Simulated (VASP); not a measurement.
# GeBi5O (P4/nmm) in VASP: single point with PBE

Aim: the single point of GeBi5O with PBE.

All numbers are computed with VASP 6.6.1; they aren't measurements. Logs are shortened: lines on timing, memory, paths and dates and some standing lists are left out, and cuts for length are marked.

### 1 The cell of the first run

Symmetry: P4/nmm, No. 129, tetragonal system. The conventional cell has a = 3.898 Å, b = 3.898 Å, c = 24.875 Å, α = 90.00°, β = 90.00°, γ = 90.00°. Ge (site symmetry 4mm) has 4 O at 2.16 Å within 2.9 Å. Bi (site symmetry 4mm) has 9 Bi at 3.25 to 3.90 Å and 5 Ge at 3.79 to 4.47 Å and 4 O at 4.04 Å within 4.5 Å. Bi (site symmetry 4mm) has 13 Bi at 3.25 to 4.17 Å and 1 Ge at 4.33 Å within 4.4 Å. Bi (site symmetry 4mm) has 14 Bi at 3.43 to 4.03 Å within 4.5 Å. Within 4.5 Å of Bi (site symmetry 4mm) lie 14 Bi at 3.39 to 4.17 Å. Bi (site symmetry 4mm) has 14 Bi at 3.39 to 4.03 Å within 4.5 Å. O (site symmetry -4m2) has 4 Ge at 2.16 Å and 4 O at 2.76 Å within 2.9 Å.

### 2 Single point, PBE

INCAR reads:

```
SYSTEM = GeBi5O
PREC = Accurate
ENCUT = 520
EDIFF = 1E-7
ISMEAR = 0
SIGMA = 0.2
LREAL = .False.
LASPH = .True.
NELM = 100
ALGO = Normal
ISIF = 2
LWAVE = .False.
LCHARG = .True.
GGA = PE
LELF = .True.
LVHAR = .True.
NBANDS = 108
```

KPOINTS reads:

```
Automatic mesh
0
Gamma
  4 4 1
  0 0 0
```

POSCAR reads:

```
GeBi5O
1.0
    3.8977504520      0.0000000000      0.0000000000
    0.0000000000      3.8977504520      0.0000000000
    0.0000000000      0.0000000000     24.8752002637
Ge Bi O
2 10 2
Direct
    0.5000000000      0.0000000000      0.0374918917
    0.0000000000      0.5000000000      0.9625081083
    0.5000000000      0.0000000000      0.8579124842
    0.0000000000      0.5000000000      0.1420875158
    0.5000000000      0.0000000000      0.2116287724
    0.0000000000      0.5000000000      0.2968485507
    0.5000000000      0.0000000000      0.3792214190
    0.0000000000      0.5000000000      0.4586565509
    0.0000000000      0.5000000000      0.7883712276
    0.5000000000      0.0000000000      0.7031514493
    0.0000000000      0.5000000000      0.6207785810
    0.5000000000      0.0000000000      0.5413434491
    0.0000000000      0.0000000000      0.0000000000
    0.5000000000      0.5000000000      0.0000000000
```

Potentials or basis: VASP PAW PBE potentials, release 64 (Ge_d, Bi_d, O).

Command:

```
$ cat potpaw_PBE.64/Ge_d/POTCAR potpaw_PBE.64/Bi_d/POTCAR potpaw_PBE.64/O/POTCAR > POTCAR
$ mpirun -np 1 vasp_std > vasp.out
```

OUTCAR:

```text
SYSTEM = GeBi5O
   PREC = Accurate
   ENCUT = 520
   EDIFF = 1E-7
   ISMEAR = 0
   LREAL = .False.
   LASPH = .True.
   NELM = 100
   ISIF = 2
   GGA = PE

 ion  position               nearest neighbor table
   1  0.500  0.000  0.037-  13 2.16  14 2.16  14 2.16  13 2.16
   2  0.000  0.500  0.963-  13 2.16  14 2.16  13 2.16  14 2.16
   3  0.500  0.000  0.858-   9 3.25   9 3.25   9 3.25   9 3.25  10 3.85
   4  0.000  0.500  0.142-   5 3.25   5 3.25   5 3.25   5 3.25   6 3.85
   5  0.500  0.000  0.212-   4 3.25   4 3.25   4 3.25   4 3.25   6 3.48   6 3.48   6 3.48   6 3.48

   6  0.000  0.500  0.297-   7 3.43   7 3.43   7 3.43   7 3.43   5 3.48   5 3.48   5 3.48   5 3.48
                             4 3.85
   7  0.500  0.000  0.379-   8 3.39   8 3.39   8 3.39   8 3.39   6 3.43   6 3.43   6 3.43   6 3.43

   8  0.000  0.500  0.459-   7 3.39   7 3.39   7 3.39   7 3.39  12 3.44  12 3.44  12 3.44  12 3.44

   9  0.000  0.500  0.788-   3 3.25   3 3.25   3 3.25   3 3.25  10 3.48  10 3.48  10 3.48  10 3.48

  10  0.500  0.000  0.703-  11 3.43  11 3.43  11 3.43  11 3.43   9 3.48   9 3.48   9 3.48   9 3.48
                             3 3.85
  11  0.000  0.500  0.621-  12 3.39  12 3.39  12 3.39  12 3.39  10 3.43  10 3.43  10 3.43  10 3.43

  12  0.500  0.000  0.541-  11 3.39  11 3.39  11 3.39  11 3.39   8 3.44   8 3.44   8 3.44   8 3.44

  13  0.000  0.000  0.000-   1 2.16   2 2.16   2 2.16   1 2.16
  14  0.500  0.500  0.000-   1 2.16   2 2.16   1 2.16   2 2.16

  LATTYP: Found a simple tetragonal cell.
 ALAT       =     3.8977504520
 C/A-ratio  =     6.3819376253

  Lattice vectors:

 A1 = (   3.8977504520,   0.0000000000,   0.0000000000)
 A2 = (   0.0000000000,   3.8977504520,   0.0000000000)
 A3 = (   0.0000000000,   0.0000000000,  24.8752002637)

Analysis of symmetry for initial positions (statically):
=====================================================================
 Subroutine PRICEL returns:
 Original cell was already a primitive cell.

 Routine SETGRP: Setting up the symmetry group for a
 simple tetragonal supercell.

 Subroutine GETGRP returns: Found 16 space group operations
 (whereof  8 operations were pure point group operations)
 out of a pool of 16 trial point group operations.

The static configuration has the point symmetry D_2d.
 The point group associated with its full space group is D_4h.

Analysis of symmetry for dynamics (positions and initial velocities):
=====================================================================
 Subroutine PRICEL returns:
 Original cell was already a primitive cell.

 Routine SETGRP: Setting up the symmetry group for a
 simple tetragonal supercell.

 Subroutine GETGRP returns: Found 16 space group operations
 (whereof  8 operations were pure point group operations)
 out of a pool of 16 trial point group operations.

The dynamic configuration has the point symmetry D_2d.
 The point group associated with its full space group is D_4h.

 Subroutine INISYM returns: Found 16 space group operations
 (whereof  8 operations are pure point group operations),
 and found     1 'primitive' translations

----------------------------------------------------------------------------------------

                                     Primitive cell

  volume of cell :     377.9154

  direct lattice vectors                    reciprocal lattice vectors
     3.897750452  0.000000000  0.000000000     0.256558241  0.000000000  0.000000000
     0.000000000  3.897750452  0.000000000     0.000000000  0.256558241  0.000000000
     0.000000000  0.000000000 24.875200264     0.000000000  0.000000000  0.040200681

  length of vectors
     3.897750452  3.897750452 24.875200264     0.256558241  0.256558241  0.040200681

  position of ions in fractional coordinates (direct lattice)
     0.500000000  0.000000000  0.037491892
     0.000000000  0.500000000  0.962508108
     0.500000000  0.000000000  0.857912484
     0.000000000  0.500000000  0.142087516
     0.500000000  0.000000000  0.211628772
     0.000000000  0.500000000  0.296848551
     0.500000000  0.000000000  0.379221419
     0.000000000  0.500000000  0.458656551
     0.000000000  0.500000000  0.788371228
     0.500000000  0.000000000  0.703151449
     0.000000000  0.500000000  0.620778581
     0.500000000  0.000000000  0.541343449
     0.000000000  0.000000000  0.000000000
     0.500000000  0.500000000  0.000000000

  ion indices of the primitive-cell ions
   primitive index   ion index
                 1           1
                 2           2
                 3           3
                 4           4
                 5           5
                 6           6
                 7           7
                 8           8
                 9           9
                10          10
                11          11
                12          12
                13          13
                14          14

----------------------------------------------------------------------------------------

 KPOINTS: Automatic mesh

Automatic generation of k-mesh.
 Grid dimensions read from file:
 generate k-points for:    4    4    1

 Generating k-lattice:

  Cartesian coordinates                     Fractional coordinates (reciprocal lattice)
     0.064139560  0.000000000  0.000000000     0.250000000  0.000000000  0.000000000
     0.000000000  0.064139560  0.000000000     0.000000000  0.250000000  0.000000000
     0.000000000  0.000000000  0.040200681     0.000000000  0.000000000  1.000000000

  Length of vectors
     0.064139560  0.064139560  0.040200681

  Shift w.r.t. Gamma in fractional coordinates (k-lattice)
     0.000000000  0.000000000  0.000000000

 Subroutine IBZKPT returns following result:
 ===========================================

 Found      6 irreducible k-points:

 Following reciprocal coordinates:
            Coordinates               Weight
  0.000000  0.000000  0.000000      1.000000
  0.250000  0.000000  0.000000      4.000000
  0.500000  0.000000  0.000000      2.000000
  0.250000  0.250000  0.000000      4.000000
  0.500000  0.250000  0.000000      4.000000
  0.500000  0.500000  0.000000      1.000000
   k-points           NKPTS =      6   k-points in BZ     NKDIM =      6   number of bands    NBANDS=    108
   number of dos      NEDOS =    301   number of ions     NIONS =     14
   total plane-waves  NPLWV = 172800
   dimension x,y,z NGX =    30 NGY =   30 NGZ =  192
   dimension x,y,z NGXF=    60 NGYF=   60 NGZF=  384
   ions per type =               2  10   2
   NGX,Y,Z   is equivalent  to a cutoff of  12.80, 12.80, 12.83 a.u.
   NGXF,Y,Z  is equivalent  to a cutoff of  25.59, 25.59, 25.66 a.u.
 SYSTEM =  GeBi5O
   PREC   = accura    normal or accurate (medium, high low for compatibility)
   ISTART =      0    job   : 0-new  1-cont  2-samecut
   ICHARG =      2    charge: 1-file 2-atom 10-const
   ISPIN  =      1    spin polarized calculation?
   LNONCOLLINEAR =      F non collinear calculations
   LSORBIT =      F    spin-orbit coupling
   LASPH  =      T    aspherical Exc in radial PAW
   ENCUT  =  520.0 eV  38.22 Ry    6.18 a.u.   7.25  7.25 46.25*2*pi/ulx,y,z
   NELM   =    100;   NELMIN=  2; NELMDL= -5     # of ELM steps
   EDIFF  = 0.1E-06   stopping-criterion for ELM
   LREAL  =      F    real-space projection
   EDIFFG = 0.1E-05   stopping-criterion for IOM
   NSW    =      0    number of steps for IOM
   IBRION =     -1    ionic relax: 0-MD 1-quasi-New 2-CG
   NFREE  =      0    steps in history (QN), initial steepest desc. (CG)
   ISIF   =      2    stress and relaxation
   ISYM   =      2    0-nonsym 1-usesym 2-fastsym
   POTIM  = 0.5000    time-step for ionic-motion
   TEBEG  =    0.0;   TEEND  =   0.0 temperature during run
   PSTRESS=    0.0 pullay stress
   NELECT =     190.0000    total number of electrons
   NUPDOWN=      -1.0000    fix difference up-down
   EMIN   =  10.00;   EMAX   =-10.00  energy-range for DOS
   EFERMI =   0.00;   METHOD = LEGACY
   ISMEAR =     0;   SIGMA  =   0.20  broadening in eV -4-tet -1-fermi 0-gaus
   EFERMI_NEDOS =   21; number of points for ismear=-14 and -15
   IALGO  =     38    algorithm
   IMIX   =      4    mixing-type and parameters
     AMIX     =   0.40;   BMIX     =  1.00
     AMIX_MAG =   1.60;   BMIX_MAG =  1.00
  volume/ion in A,a.u.               =      26.99       182.16
  Fermi-wavevector in a.u.,A,eV,Ry     =   1.301751  2.459952 23.055818  1.694555
  Thomas-Fermi vector in A             =   2.432864
   LORBIT       =      0    0 simple, 1 ext, 2 COOP (PROOUT), +10 PAW based schemes
   GGA     = PE    functional components
   LHFCALC =     F    Hartree Fock is set to
   AEXX    =    0.0000 exact exchange contribution
   IVDW    =     0    specifies the selected vdW correction
   LEPSILON=     F    determine dielectric tensor
   LRPA    =     F    only Hartree local field effects (RPA)
 non-spin polarized calculation
 Gauss-broadening in eV      SIGMA  =   0.20
  energy-cutoff  :      520.00
  volume of cell :      377.92
 maximum number of plane-waves:     10236
 NGX is ok and might be reduce to    30
   NGX = 15   NGY = 15   NGZ = 93

 number of electron     189.9999959 magnetization

 Free energy of the ion-electron system (eV)
  ---------------------------------------------------
  ext. energy  EPLUGINS =         0.00000000
  ---------------------------------------------------
  free energy    TOTEN  =       -60.38660466 eV

  energy without entropy =      -60.32798468  energy(sigma->0) =      -60.35729467

 E-fermi :   7.0493     XC(G=0): -10.1951

 val. band max:        7.0198543958   @ k =   0.2500   0.2500   0.0000
 cond. band min:       7.2831293922   @ k =   0.2500   0.2500   0.0000
 fundamental gap:      0.2632749965
 Fermi energy:         7.0492501804

 k-point     1 :       0.0000    0.0000    0.0000
  band No.  band energies     occupation
      1     -17.8261      2.00000
      2     -17.7424      2.00000
      3     -17.7397      2.00000
      4     -17.7397      2.00000
      5     -17.7391      2.00000
      6     -17.7229      2.00000
[... 99 lines left out ...]
    106      10.4890      0.00000
    107      10.6817      0.00000

 k-point     2 :       0.2500    0.0000    0.0000
  band No.  band energies     occupation
      1     -17.8122      2.00000
      2     -17.7478      2.00000
      3     -17.7450      2.00000
      4     -17.7432      2.00000
      5     -17.7357      2.00000
      6     -17.7263      2.00000
[... 99 lines left out ...]
    106      10.3070      0.00000
    107      10.3472      0.00000

 k-point     3 :       0.5000    0.0000    0.0000
  band No.  band energies     occupation
      1     -17.7812      2.00000
      2     -17.7812      2.00000
      3     -17.7468      2.00000
      4     -17.7468      2.00000
      5     -17.7278      2.00000
      6     -17.7278      2.00000
[... 99 lines left out ...]
    106       9.4190      0.00000
    107      10.0991      0.00000

 k-point     4 :       0.2500    0.2500    0.0000
  band No.  band energies     occupation
      1     -17.8011      2.00000
      2     -17.7569      2.00000
      3     -17.7400      2.00000
      4     -17.7392      2.00000
      5     -17.7388      2.00000
      6     -17.7338      2.00000
[... 99 lines left out ...]
    106       9.8742      0.00000
    107      10.0408      0.00000

 k-point     5 :       0.5000    0.2500    0.0000
  band No.  band energies     occupation
      1     -17.7785      2.00000
      2     -17.7785      2.00000
      3     -17.7428      2.00000
      4     -17.7428      2.00000
      5     -17.7331      2.00000
      6     -17.7331      2.00000
[... 99 lines left out ...]
    106       9.2837      0.00000
    107       9.8272      0.00000

 k-point     6 :       0.5000    0.5000    0.0000
  band No.  band energies     occupation
      1     -17.7775      2.00000
      2     -17.7775      2.00000
      3     -17.7378      2.00000
      4     -17.7378      2.00000
      5     -17.7374      2.00000
      6     -17.7374      2.00000
[... 99 lines left out ...]
    106       8.3877      0.00000
    107       8.4549      0.00000
 [bands above 107 left out]

------------------------ aborting loop because EDIFF is reached ----------------------------------------

  FORCE on cell =-STRESS in cart. coord.  units (eV):
  Direction    XX          YY          ZZ          XY          YZ          ZX
  --------------------------------------------------------------------------------------
  -------------------------------------------------------------------------------------
  Total       -0.1519067     -0.1519067      1.3649455      0.0000000     -0.0000000      0.0000000
  in kB       -0.6440106     -0.6440106      5.7867038      0.0000000     -0.0000000      0.0000000
  external PRESSURE =       1.4995609 kB  Pullay stress =       0.0000000 kB

 VOLUME and BASIS-vectors are now :
 -----------------------------------------------------------------------------
  energy-cutoff  :      520.00
  volume of cell :      377.92
      direct lattice vectors                 reciprocal lattice vectors
     3.897750452  0.000000000  0.000000000     0.256558241  0.000000000  0.000000000
     0.000000000  3.897750452  0.000000000     0.000000000  0.256558241  0.000000000
     0.000000000  0.000000000 24.875200264     0.000000000  0.000000000  0.040200681

 POSITION                                       TOTAL-FORCE (eV/Angst)
 -----------------------------------------------------------------------------------
      1.94888      0.00000      0.93262         0.000000      0.000000      0.066001
      0.00000      1.94888     23.94258        -0.000000      0.000000     -0.066001
      1.94888      0.00000     21.34074         0.000000     -0.000000     -0.001421
      0.00000      1.94888      3.53446        -0.000000      0.000000      0.001421
      1.94888      0.00000      5.26431        -0.000000      0.000000     -0.006560
      0.00000      1.94888      7.38417         0.000000      0.000000      0.046484
      1.94888      0.00000      9.43321         0.000000      0.000000     -0.043067
      0.00000      1.94888     11.40917        -0.000000      0.000000      0.051065
      0.00000      1.94888     19.61089        -0.000000     -0.000000      0.006560
      1.94888      0.00000     17.49103        -0.000000      0.000000     -0.046484
      0.00000      1.94888     15.44199        -0.000000      0.000000      0.043067
      1.94888      0.00000     13.46603         0.000000     -0.000000     -0.051065
      0.00000      0.00000      0.00000        -0.000000      0.000000      0.000000
      1.94888      1.94888      0.00000        -0.000000      0.000000      0.000000
 -----------------------------------------------------------------------------------
    total drift:                                0.000000      0.000000      0.000000

  FREE ENERGIE OF THE ION-ELECTRON SYSTEM (eV)
  ---------------------------------------------------
  free  energy   TOTEN  =       -60.3866046589 eV

  energy  without entropy=      -60.3279846787  energy(sigma->0) =      -60.35729467
```

It took 13 min on 1 thread of AMD EPYC, shared host; peak memory 0.47 GiB.

Results:

```
Free energy            : -60.3866 eV
Pressure               : 0.1 GPa
Largest force          : 0.066 eV/Å
Band gap on the k mesh : zero (bands 95 and 96 overlap by 2.75 eV)
```

Forces in eV/Å, atoms in the order of the input:
```
Ge   0.000  0.000  0.066
Ge   0.000  0.000 -0.066
Bi   0.000  0.000 -0.001
Bi   0.000  0.000  0.001
Bi   0.000  0.000 -0.007
Bi   0.000  0.000  0.046
Bi   0.000  0.000 -0.043
Bi   0.000  0.000  0.051
Bi   0.000  0.000  0.007
Bi   0.000  0.000 -0.046
Bi   0.000  0.000  0.043
Bi   0.000  0.000 -0.051
O    0.000  0.000  0.000
O    0.000  0.000  0.000
```

Caveat: the k points lie up to 0.40 Å⁻¹ apart, too coarse for converged energies and pressures of a metal; spin-orbit coupling is left out, which moves the levels of the heavy elements.
